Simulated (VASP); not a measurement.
# MoS2 (R3m) in VASP: a series of runs, part 2 of 2

VASP 6.6.1. The steps go on from the part before.

## 3. Vibrations by perturbation theory, PBEsol

This run uses another cell than the first one, of 17.91 Å³/atom.

Contents of INCAR:

```
SYSTEM = MoS2
ALGO = Normal
EDIFF = 1E-8
ENCUT = 520
GGA = PS
IBRION = 8
ISIF = 2
ISMEAR = 0
LASPH = .TRUE.
LCHARG = .TRUE.
LREAL = .FALSE.
LWAVE = .FALSE.
NBANDS = 20
NELM = 100
NSW = 1
PREC = Accurate
SIGMA = 0.01
```

Contents of KPOINTS:

```
k-points
0
G
  8 8 8
  0 0 0
```

Contents of POSCAR:

```
MoS2
1.0
    1.5715585181      0.9073397335      6.2814236629
   -1.5715585181      0.9073397335      6.2814236629
    0.0000000000     -1.8146794669      6.2814236629
Mo S
1 2
Direct
    0.0001015468      0.0001015468      0.0001015468
    0.2507664556      0.2507664556      0.2507664556
    0.4161319975      0.4161319975      0.4161319975
```

Potentials or basis: VASP PAW PBE potentials, release 64 (Mo_sv, S).

The run is started by

```
cat potpaw_PBE.64/Mo_sv/POTCAR potpaw_PBE.64/S/POTCAR > POTCAR
mpirun -np 1 vasp_std > vasp.out
```

OUTCAR:

```text
SYSTEM = MoS2
   EDIFF = 1E-8
   ENCUT = 520
   GGA = PS
   IBRION = 8
   ISIF = 2
   ISMEAR = 0
   LASPH = .TRUE.
   LREAL = .FALSE.
   NELM = 100
   NSW = 1
   PREC = Accurate

 ion  position               nearest neighbor table
   1  0.000  0.000  0.000-   2 2.39   2 2.39   2 2.39   3 2.39   3 2.39   3 2.39
   2  0.251  0.251  0.251-   1 2.39   1 2.39   1 2.39
   3  0.416  0.416  0.416-   1 2.39   1 2.39   1 2.39

  LATTYP: Found a trigonal (rhomboedric) cell.
 ALAT       =     6.5382983108
 COS(alpha) =     0.8844522092

  Lattice vectors:

 A1 = (   1.5715585181,   0.9073397335,   6.2814236629)
 A2 = (  -1.5715585181,   0.9073397335,   6.2814236629)
 A3 = (   0.0000000000,  -1.8146794669,   6.2814236629)

[... 799 lines left out ...]
          X           Y           Z          XY          YZ          ZX
  --------------------------------------------------------------------------------
  x     0.00000     0.00000     0.00000     3.47205    -0.00000   -14.18915
  y     3.47205    -3.47205    -0.00000    -0.00000   -14.81350     0.00000
  z   -10.35920   -10.35920   -29.67133     0.00000    -0.00000     0.00000

 SECOND DERIVATIVES (NOT SYMMETRIZED)
 ------------------------------------
               1X          1Y          1Z          2X          2Y          2Z          3X          3Y          3Z
  1X   -20.879722   -0.000000   -0.000000   10.436330   -0.000000    0.000000   10.443392    0.000000    0.000000
  1Y     0.000000  -20.879722   -0.000000    0.000000   10.436330    0.000000    0.000000   10.443392    0.000000
  1Z     0.000000   -0.000000  -30.973180    0.000000    0.000000   15.535721    0.000000    0.000000   15.437459
  2X    10.436553   -0.000000    0.000000  -10.050276    0.000000    0.000000   -0.386276   -0.000000   -0.000000
  2Y     0.000000   10.436553    0.000000    0.000000  -10.050276   -0.000000    0.000000   -0.386276    0.000000
  2Z     0.000000    0.000000   15.536675    0.000000   -0.000000  -17.533805    0.000000    0.000000    1.997130
  3X    10.440287   -0.000000    0.000000   -0.383165   -0.000000    0.000000  -10.057123    0.000000    0.000000
  3Y     0.000000   10.440287    0.000000    0.000000   -0.383165    0.000000   -0.000000  -10.057123   -0.000000
  3Z     0.000000    0.000000   15.424055    0.000000    0.000000    2.004635    0.000000   -0.000000  -17.428690

 Eigenvectors and eigenvalues of the dynamical matrix
 ----------------------------------------------------

   1 f  =   14.031944 THz    88.165307 2PiTHz  468.055287 cm-1    58.031433 meV
             X         Y         Z           dx          dy          dz
      0.000000  0.000000  0.001914     0.000000   -0.000000   -0.633005
      0.000000  0.000000  4.725511    -0.000000    0.000000    0.554920
      0.000000  0.000000  7.841704    -0.000000    0.000000    0.539785
[... 43 lines left out ...]
   9 f/i=    0.001384 THz     0.008693 2PiTHz    0.046152 cm-1     0.005722 meV
             X         Y         Z           dx          dy          dz
      0.000000  0.000000  0.001914     0.000000   -0.000000    0.774118
      0.000000  0.000000  4.725511     0.000000   -0.000000    0.447631
      0.000000  0.000000  7.841704     0.000000   -0.000000    0.447624

--------------------------------------------------------------------------------------------------------

 ELASTIC MODULI CONTR FROM IONIC RELAXATION (kBar)
 Direction    XX          YY          ZZ          XY          YZ          ZX
 --------------------------------------------------------------------------------
 XX        -391.4091   -264.2133   -939.7447      0.0000      8.5456     -0.0000
 YY        -264.2133   -391.4091   -939.7447      0.0000     -8.5456      0.0000
 ZZ        -939.7447   -939.7447  -2693.9918      0.0000     -0.0000      0.0000
 XY           0.0000      0.0000      0.0000    -63.5979      0.0000      7.5558
 YZ           8.5456     -8.5456     -0.0000      0.0000  -1348.0130     -0.0000
 ZX          -0.0000      0.0000      0.0000      7.5558     -0.0000  -1242.5156
 --------------------------------------------------------------------------------
```

OSZICAR:

```text
N       E                     dE             d eps       ncg     rms          rms(c)
DAV:   1     0.179696716039E+03    0.17970E+03   -0.13503E+04  2616   0.123E+03
DAV:   2    -0.176901610344E+02   -0.19739E+03   -0.19155E+03  3200   0.314E+02
DAV:   3    -0.248145880175E+02   -0.71244E+01   -0.70665E+01  3212   0.560E+01
DAV:   4    -0.248944936490E+02   -0.79906E-01   -0.79864E-01  3216   0.629E+00
[... 117 lines left out ...]
RMM:  11    -0.134341176537E+00    0.19170E-06   -0.30097E-08  4397   0.398E-05    0.111E-05
RMM:  12    -0.134341241187E+00   -0.64650E-07   -0.27691E-08  4559   0.160E-05    0.927E-06
RMM:  13    -0.134341257519E+00   -0.16331E-07    0.16644E-08  4270   0.105E-05    0.801E-07
RMM:  14    -0.134341250832E+00    0.66870E-08    0.13219E-08  4178   0.500E-06    0.649E-07
 Linear response finished
```

stdout:

```text
POSCAR found type information on POSCAR MoS
 POSCAR found :  2 types and       3 ions
 scaLAPACK will be used
 -----------------------------------------------------------------------------
|                                                                             |
|                                                                             |
|     You enforced a specific xc type in the INCAR file but a different       |
[... 23 lines left out ...]
 first order change of Fermi-energy  -0.26030E+01
 force on displaced ion       2 direction 3 :   0.000  -0.000 -17.534
 Linear response progress:
 first order change of Fermi-energy   0.89637E-05
 force on displaced ion       3 direction 1 : -10.058  -0.002   0.000
 Linear response progress:
 first order change of Fermi-energy   0.25757E+01
 force on displaced ion       3 direction 3 :   0.000  -0.000 -17.429
 Linear response finished
```

Wall time 1.8 h (1 thread of AMD EPYC 7R13 (Zen 3), shared host); peak memory 0.93 GiB.

Results:

* Highest phonon frequency at Γ, LO-TO splitting left out: 468 cm⁻¹

Phonon frequencies in cm⁻¹ (negative: imaginary):
| q point | frequencies |
| --- | --- |
| (0.000, 0.000, 0.000) | 0 0 0 286 286 384 384 406 468 |

Caveat: the PAW data sets were made with another functional, which shifts forces and pressure a little.
